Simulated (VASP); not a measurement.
NbN: single point with PBE+D3(BJ)

NbN, a slab with vacuum:

```xyz
4
Lattice="3.1150 0.0000 0.0000 -1.5575 2.6976 0.0000 0.0000 0.0000 19.2645" Properties=species:S:1:pos:R:3 pbc="T T T"
Nb    0.0000    1.7984    6.2645
Nb    1.5575    0.8992    4.0000
N     0.0000    0.0000    5.1322
N     4.1533   -0.5995    9.6745
```

```yaml
Program: VASP 6.6.1
Task: single point
Functional: PBE
Dispersion: D3(BJ)
Potentials_or_basis: VASP PAW PBE potentials, release 64 (Nb_sv, N)
Cutoff: 520 eV
k_mesh: 9 × 9 × 1
Occupations: gaussian, width 0.1 eV
Spin: collinear spin
Starting_moments: "[0.0, 0.0, 0.0, 3.0] μB"
Dipole_correction: yes
Further_INCAR_settings: ALGO = Normal; EDIFF = 1e-06; NBANDS = 30; NELMDL = -8
```

```json
{
  "Largest force": "0.557 eV/Å",
  "Net moment": "2.69 μB per cell",
  "Site moments": "Nb -0.02, +0.01; N -0.01, +1.86 μB",
  "Valence electrons inside the program's atomic spheres": "Nb 10.67, 10.66; N 3.75, 3.28",
  "Dispersion energy per atom": "-0.271 eV"
}
```

Forces in eV/Å, atoms in the order of the input:
```
Nb  -0.040  0.023  0.513
Nb   0.007 -0.004  0.025
N   -0.006  0.004  0.017
N    0.039 -0.023 -0.555
```

Levels at points of the mesh, in eV from the Fermi level:
Spin up:
| k point | band 17 | band 18 | band 19 | band 20 | band 21 | band 22 |
| --- | --- | --- | --- | --- | --- | --- |
| (0.00, 0.00, 0.00) | -1.23 | -0.85 | -0.84 | -0.59 | 0.33 | 1.06 |
Spin down:
| k point | band 13 | band 14 | band 15 | band 16 | band 17 | band 18 | band 19 | band 20 |
| --- | --- | --- | --- | --- | --- | --- | --- | --- |
| (0.00, 0.00, 0.00) | -6.41 | -1.68 | -0.88 | -0.85 | -0.85 | -0.64 | 1.05 | 1.05 |

Wall time 9.9 min on 1 thread of Oxide Virtual Turin-like Processor, with other jobs on the host, peak memory 0.4 GiB.
